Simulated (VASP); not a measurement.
Input of a VASP 6.6.1 run:

Contents of INCAR:

```
SYSTEM = InB
PREC = Accurate
ENCUT = 500
EDIFF = 1E-6
ISMEAR = 0
SIGMA = 0.1
LREAL = .False.
LASPH = .True.
NELM = 120
ALGO = Normal
ISIF = 2
LWAVE = .False.
LCHARG = .False.
GGA = PE
NBANDS = 15
GGA_COMPAT = .False.
```

File KPOINTS:

```
Automatic mesh
0
Gamma
  6 6 6
  0 0 0
```

Contents of POSCAR:

```
InB
1.0
    3.1587792164      0.0000000000      0.0000000000
    0.0000000000      3.1587792164      0.0000000000
    0.0000000000      0.0000000000      3.1587792164
In B
1 1
Direct
    0.0000000000      0.0000000000      0.0000000000
    0.5000000000      0.5000000000      0.5000000000
```

Potentials or basis: VASP PAW PBE potentials, release 64 (In_d, B).

Command:

```sh
$ cat potpaw_PBE.64/In_d/POTCAR potpaw_PBE.64/B/POTCAR > POTCAR
$ mpirun -np 1 vasp_std > vasp.out
```

**Question.** Estimate the band gap on the k mesh.

**Answer.** Zero (bands 8 and 9 overlap by 5.67 eV).

**Question.** Predict the pressure.

**Answer.** 1.8 GPa.

Caveat: spin-orbit coupling is left out, which moves the levels of the heavy elements.

The PBE single point behind this (2 atoms in its input) took 5.7 s (wall time) on one MPI rank of Intel Xeon 8481C. The host was shared, so the time is rough.
